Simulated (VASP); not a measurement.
# SiO2 (P4_12_12) in VASP: single point with PBE0

Aim: the single point of SiO2 with PBE0.

Everything below comes from runs of VASP 6.6.1. Logs are shortened: lines on timing, memory, paths and dates and some standing lists are left out, and cuts for length are marked.

### 1 The cell of the first run

The structure is tetragonal, space group P4_12_12 (No. 92). The conventional cell has a = 5.081 Å, b = 5.081 Å, c = 7.094 Å, α = 90.00°, β = 90.00°, γ = 90.00°. Si (site symmetry 2) has 4 O at 1.63 Å within 2.2 Å. Within 2.2 Å of O (site symmetry 1) lie 2 Si at 1.63 Å.

### 2 Single point, PBE0

Input file POSCAR:

```
SiO2
1.0
    0.0000000000      5.0813926894      7.0944098913
    5.0813926894      0.0000000000      7.0944098913
    5.0813926894      5.0813926894      0.0000000000
Si O
8 16
Direct
    0.2500000000      0.2500000000      0.4557663031
    0.7500000000      0.7500000000      0.9557663031
    0.0807663031      0.6692336969      0.1250000000
    0.5807663031      0.1692336969      0.6250000000
    0.4192336969      0.8307663031      0.3750000000
    0.9192336969      0.3307663031      0.8750000000
    0.0000000000      0.0000000000      0.2942336969
    0.5000000000      0.5000000000      0.7942336969
    0.0892867290      0.2360795162      0.6696805091
    0.5892867290      0.7360795162      0.1696805091
    0.4860795162      0.3392867290      0.7549532456
    0.9860795162      0.8392867290      0.2549532456
    0.4107132710      0.2639204838      0.4950467544
    0.9107132710      0.7639204838      0.9950467544
    0.2053194909      0.8700467544      0.3889204838
    0.7053194909      0.3700467544      0.8889204838
    0.0139204838      0.1607132710      0.0803194909
    0.5139204838      0.6607132710      0.5803194909
    0.3799532456      0.0446805091      0.3610795162
    0.8799532456      0.5446805091      0.8610795162
    0.2946805091      0.6299532456      0.9642867290
    0.7946805091      0.1299532456      0.4642867290
    0.1200467544      0.4553194909      0.2857132710
    0.6200467544      0.9553194909      0.7857132710
```

Input file INCAR.step1:

```
SYSTEM = SiO2
ALGO = Normal
EDIFF = 1E-5
ENCUT = 520
GGA = PE
GGA_COMPAT = .False.
ISIF = 2
ISMEAR = 0
LASPH = .True.
LCHARG = .False.
LREAL = .False.
LWAVE = .True.
NBANDS = 82
NELM = 120
PREC = Accurate
SIGMA = 0.01
```

Input file INCAR.step2:

```
SYSTEM = SiO2
AEXX = 0.25
ALGO = Normal
EDIFF = 1E-6
ENCUT = 520
GGA = PE
GGA_COMPAT = .False.
ISIF = 2
ISMEAR = 0
ISTART = 1
LASPH = .True.
LCHARG = .False.
LHFCALC = .True.
LREAL = .False.
LWAVE = .False.
NBANDS = 82
NELM = 120
PREC = Accurate
PRECFOCK = Fast
SIGMA = 0.01
```

Input file KPOINTS:

```
k-points
0
Gamma
  1 1 1
  0 0 0
```

Potentials or basis: VASP PAW PBE potentials, release 64 (Si, O).

Started as:

```sh
cat potpaw_PBE.64/Si/POTCAR potpaw_PBE.64/O/POTCAR > POTCAR
cp INCAR.step1 INCAR
mpirun -np 1 vasp_gam > vasp.out
cp INCAR.step2 INCAR
mpirun -np 1 vasp_gam > vasp.out
```

OUTCAR:

```text
SYSTEM = SiO2
   AEXX = 0.25
   EDIFF = 1E-6
   ENCUT = 520
   GGA = PE
   ISIF = 2
   ISMEAR = 0
   ISTART = 1
   LASPH = .True.
   LHFCALC = .True.
   LREAL = .False.
   NELM = 120
   PREC = Accurate
   PRECFOCK = Fast

 ion  position               nearest neighbor table
   1  0.250  0.250  0.456-   9 1.63  13 1.63  23 1.63  19 1.63   3 3.13   4 3.13   5 3.13   6 3.13

   2  0.750  0.750  0.956-  10 1.63  14 1.63  24 1.63  20 1.63   3 3.13   4 3.13   5 3.13   6 3.13

   3  0.081  0.669  0.125-  21 1.63  23 1.63  12 1.63  14 1.63   1 3.13   2 3.13   7 3.13   8 3.13
[... 13 lines left out ...]
  11  0.486  0.339  0.755-   8 1.63   4 1.63
  12  0.986  0.839  0.255-   7 1.63   3 1.63
  13  0.411  0.264  0.495-   1 1.63   4 1.63
  14  0.911  0.764  0.995-   2 1.63   3 1.63
[... 8 lines left out ...]
  23  0.120  0.455  0.286-   3 1.63   1 1.63
  24  0.620  0.955  0.786-   4 1.63   2 1.63

  LATTYP: Found a body centered tetragonal cell.
 ALAT       =     7.1861744571
 C/A-ratio  =     1.9744608021

  Lattice vectors:

 A1 = (  -5.0813926894,   0.0000000000,   7.0944098913)
 A2 = (   5.0813926894,   0.0000000000,   7.0944098913)
 A3 = (   0.0000000000,   5.0813926894,  -7.0944098913)

Analysis of symmetry for initial positions (statically):
=====================================================================
 Subroutine PRICEL returns following result:

  LATTYP: Found a simple tetragonal cell.
 ALAT       =     5.0813926894
 C/A-ratio  =     1.3961546224

  Lattice vectors:

 A1 = (   5.0813926894,   0.0000000000,   0.0000000000)
 A2 = (   0.0000000000,   5.0813926894,   0.0000000000)
 A3 = (   0.0000000000,   0.0000000000,   7.0944098913)

   2 primitive cells build up your supercell.

 Routine SETGRP: Setting up the symmetry group for a
 body centered tetragonal supercell.

 Subroutine GETGRP returns: Found  8 space group operations
 (whereof  2 operations were pure point group operations)
 out of a pool of 16 trial point group operations.

The static configuration has the point symmetry C_2 .
 The point group associated with its full space group is D_4 .

Analysis of symmetry for dynamics (positions and initial velocities):
=====================================================================
 Subroutine PRICEL returns following result:

  LATTYP: Found a simple tetragonal cell.
 ALAT       =     5.0813926894
 C/A-ratio  =     1.3961546224

  Lattice vectors:

[... 123 lines left out ...]
   EMIN   =  10.00;   EMAX   =-10.00  energy-range for DOS
   EFERMI =   0.00;   METHOD = LEGACY
   ISMEAR =     0;   SIGMA  =   0.01  broadening in eV -4-tet -1-fermi 0-gaus
   EFERMI_NEDOS =   21; number of points for ismear=-14 and -15
   IALGO  =     38    algorithm
   IMIX   =      1    mixing-type and parameters
     AMIX     =   0.40;   BMIX     =  1.00
     AMIX_MAG =   1.60;   BMIX_MAG =  1.00
  volume/ion in A,a.u.               =      15.27       103.01
  Fermi-wavevector in a.u.,A,eV,Ry     =   1.153031  2.178912 18.088672  1.329480
  Thomas-Fermi vector in A             =   2.289678
   LORBIT       =      0    0 simple, 1 ext, 2 COOP (PROOUT), +10 PAW based schemes
   GGA     = PE    functional components
   LHFCALC =     T    Hartree Fock is set to
   PRECFOCK=fast      Normal, Fast or Accurate (Low or Medium for compatibility)
   ENCUT4O =  -1.0   cutoff for four orbital integrals eV
   NKREDX  =     1    reduce k-point grid by
   NKREDY  =     1    reduce k-point grid by
   NKREDZ  =     1    reduce k-point grid by
   AEXX    =    0.2500 exact exchange contribution
   HFSCREEN=    0.0000 screening length (either q_TF or 0.3 A-1)
   HFSCREENC=   0.0000 screening length for correlation (either q_TF or 0.3 A-1)
   ENCUTFOCK=  -1.0 apply spherical cutoff to Coloumb kernel
   IVDW    =     0    specifies the selected vdW correction
   LEPSILON=     F    determine dielectric tensor
   LRPA    =     F    only Hartree local field effects (RPA)
 non-spin polarized calculation
 Gauss-broadening in eV      SIGMA  =   0.01
  energy-cutoff  :      520.00
  volume of cell :      366.36
 maximum number of plane-waves:      4932
 NGX is ok and might be reduce to    70

 number of electron     127.9999987 magnetization

 Free energy of the ion-electron system (eV)
  ---------------------------------------------------
  ext. energy  EPLUGINS =         0.00000000
  ---------------------------------------------------
  free energy    TOTEN  =      -247.17719305 eV

  energy without entropy =     -247.17719305  energy(sigma->0) =     -247.17719305

 E-fermi :  -1.9281     XC(G=0):  -6.3337

 val. band max:       -2.0624491434   @ k =   0.0000   0.0000   0.0000
 cond. band min:       6.0909041820   @ k =   0.0000   0.0000   0.0000
 fundamental gap:      8.1533533253
 Fermi energy:        -1.9280541974

 k-point     1 :       0.0000    0.0000    0.0000
  band No.  band energies     occupation
      1     -22.9133      2.00000
      2     -22.0027      2.00000
      3     -22.0027      2.00000
      4     -21.9754      2.00000
      5     -21.9754      2.00000
      6     -21.9754      2.00000
[... 68 lines left out ...]
     75      10.2679      0.00000
     76      10.2679      0.00000
 [bands above 76 left out]

------------------------ aborting loop because EDIFF is reached ----------------------------------------

  FORCE on cell =-STRESS in cart. coord.  units (eV):
  Direction    XX          YY          ZZ          XY          YZ          ZX
  --------------------------------------------------------------------------------------
  -------------------------------------------------------------------------------------
  Total      -10.9969171    -10.9969171    -11.3857582      0.0000000      0.0000000      0.0000000
  in kB      -48.0916573    -48.0916573    -49.7921349      0.0000000      0.0000000      0.0000000
  external PRESSURE =     -48.6584831 kB  Pullay stress =       0.0000000 kB

 VOLUME and BASIS-vectors are now :
 -----------------------------------------------------------------------------
  energy-cutoff  :      520.00
  volume of cell :      366.36
      direct lattice vectors                 reciprocal lattice vectors
     0.000000000  5.081392689  7.094409891    -0.098398221  0.098398221  0.070478025
     5.081392689  0.000000000  7.094409891     0.098398221 -0.098398221  0.070478025
     5.081392689  5.081392689  0.000000000     0.098398221  0.098398221 -0.070478025

 POSITION                                       TOTAL-FORCE (eV/Angst)
 -----------------------------------------------------------------------------------
      3.58628      3.58628      3.54720        -0.040496     -0.040496      0.000000
      8.66767      8.66767     10.64161        -0.040496     -0.040496      0.000000
      4.03581      1.04558      5.32081         0.040496     -0.040496      0.000000
      4.03581      6.12697      5.32081         0.040496     -0.040496      0.000000
      6.12697      4.03581      8.86801        -0.040496      0.040496      0.000000
      6.12697      9.11721      8.86801        -0.040496      0.040496      0.000000
[... 16 lines left out ...]
      3.76548      2.06183      4.08188         0.022849      0.187269      0.258308
      8.84687      7.14322     11.17629         0.022849      0.187269      0.258308
 -----------------------------------------------------------------------------------
    total drift:                               -0.000080      0.000087      0.000002

  FREE ENERGIE OF THE ION-ELECTRON SYSTEM (eV)
  ---------------------------------------------------
  free  energy   TOTEN  =      -247.1771930467 eV

  energy  without entropy=     -247.1771930467  energy(sigma->0) =     -247.17719305
```

It took 5.4 min on 1 thread of Intel Xeon 8481C, shared host; peak memory 0.61 GiB.

Results:

```
Free energy   : -247.1772 eV
Pressure      : -4.9 GPa
Largest force : 0.320 eV/Å
```

Forces on the atoms (eV/Å):
```
Si  -0.040 -0.040  0.000
Si  -0.040 -0.040  0.000
Si   0.040 -0.040  0.000
Si   0.040 -0.040  0.000
Si  -0.040  0.040  0.000
Si  -0.040  0.040  0.000
Si   0.040  0.040  0.000
Si   0.040  0.040  0.000
O    0.187 -0.023  0.258
O    0.187 -0.023  0.258
O   -0.187  0.023  0.258
O   -0.187  0.023  0.258
O   -0.023  0.187 -0.258
O   -0.023  0.187 -0.258
O   -0.023 -0.187  0.258
O   -0.023 -0.187  0.258
O    0.023 -0.187 -0.258
O    0.023 -0.187 -0.258
O    0.187  0.023 -0.258
O    0.187  0.023 -0.258
O   -0.187 -0.023 -0.258
O   -0.187 -0.023 -0.258
O    0.023  0.187  0.258
O    0.023  0.187  0.258
```

Caveat: the k points lie up to 0.98 Å⁻¹ apart, too coarse for converged energies, forces and pressures; the PAW data sets were made with another functional, which shifts forces and pressure a little.
